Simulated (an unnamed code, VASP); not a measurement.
## SnO in VASP and in the unnamed code

File INCAR:

```
SYSTEM = SnO
ALGO     = Normal         ! electronic algorithm
DIPOL    = 0.5 0.5 0.404
EDIFF    = 1E-6           ! SCF threshold, eV
ENCUT    = 520            ! plane-wave cutoff, eV
GGA      = PE             ! functional
GGA_COMPAT= .False.      
IDIPOL   = 3            
ISIF     = 2              ! what is computed and relaxed
ISMEAR   = 0              ! smearing method
IVDW     = 12             ! dispersion correction
LASPH    = .True.         ! aspherical terms in the spheres
LCHARG   = .False.        ! write CHGCAR
LDIPOL   = .True.       
LREAL    = .False.        ! projectors in reciprocal space
LWAVE    = .False.        ! write WAVECAR
NBANDS   = 50             ! bands
NELM     = 120            ! most SCF steps
NELMDL   = -8           
PREC     = Accurate       ! precision mode
SIGMA    = 0.05           ! smearing width, eV
```

The input KPOINTS:

```
k-points
0
Gamma
  7 8 1
  0 0 0
```

File POSCAR:

```
SnO
1.0
    3.9358612983      0.0000000000      0.0000000000
    0.0000000000      3.3769312953      0.0000000000
    0.0000000000      0.0000000000     22.8281655400
Sn O
4 4
Direct
    0.1287870307      0.2500000000      0.3138264771
    0.6287870307      0.7500000000      0.1971249066
   -0.3712129693     -0.0833333333      0.6101307403
    0.1287870307      0.4166666667      0.4934291698
    0.4312129693      0.7500000000      0.2846494643
   -0.0687870307      0.2500000000      0.2263019194
   -0.0687870307      0.4166666667      0.5809537275
   -0.5687870307     -0.0833333333      0.5226061826
```

Input for the unnamed code:

```yaml
crystal:
  lattice:
    - [3.9358612983, 0.0, 0.0]
    - [0.0, 3.3769312953, 0.0]
    - [0.0, 0.0, 22.82816554]
  atoms:
    - { symbol: Sn, position: [0.1287870307, 0.25, 0.3138264771] }
    - { symbol: Sn, position: [0.6287870307, 0.75, 0.1971249066] }
    - { symbol: O, position: [0.4312129693, 0.75, 0.2846494643] }
    - { symbol: O, position: [-0.0687870307, 0.25, 0.2263019194] }
    - { symbol: Sn, position: [-0.3712129693, -0.0833333333, 0.6101307403] }
    - { symbol: Sn, position: [0.1287870307, 0.4166666667, 0.4934291698] }
    - { symbol: O, position: [-0.0687870307, 0.4166666667, 0.5809537275] }
    - { symbol: O, position: [-0.5687870307, -0.0833333333, 0.5226061826] }
basis:
  ecutwfc: 420
kpoints:
  mp_grid: { grid: [7, 8, 1] }
hamiltonian:
  xc: pbe
  pseudopotentials: { kind: paw, paw: { folder: soft_1 } }
  dispersion: d3bj
scf:
  occupations: { method: gaussian, width: 0.05 }
output:
  forces: true
  eigenvalues: true
efield:
  axis: 3
  dipole_correction: true
  ramp_width: 0.04
```

Alike in both runs: task single point; functional PBE; dispersion D3(BJ); k mesh 7 × 8 × 1; occupations gaussian, width 0.05 eV; no spin polarisation.

|  | VASP | unnamed code |
| --- | --- | --- |
| version | VASP 6.6.1 | unnamed code |
| potentials or method | VASP PAW PBE potentials, release 64 (Sn_d, O) | scalar-relativistic, plane waves, PAW |
| plane-wave cutoff (eV) | 520 | 420 |
| valence electrons in the cell | 80 | 80 |

```csv
,VASP,unnamed code,unnamed code less VASP
gap on the k mesh at the Fermi level (eV),2.08,2.09,+0.016
least direct gap on the mesh (eV),2.22,2.24,+0.013
rms of the force components (eV/Å),0.038,0.017,-0.0207
```

Time and hardware:

- unnamed code: 64 s of wall time on 1 thread of an Arm Neoverse V1, started by `dft run input.yaml --threads 1 --pin off --max-ram 3072MiB --backend cpu --events-out ev --progress --plain --runs-dir out`.

Each run was timed once on a host shared with other jobs, which can slow it. A run may also have computed things that aren't shown. The unnamed code was a development build.
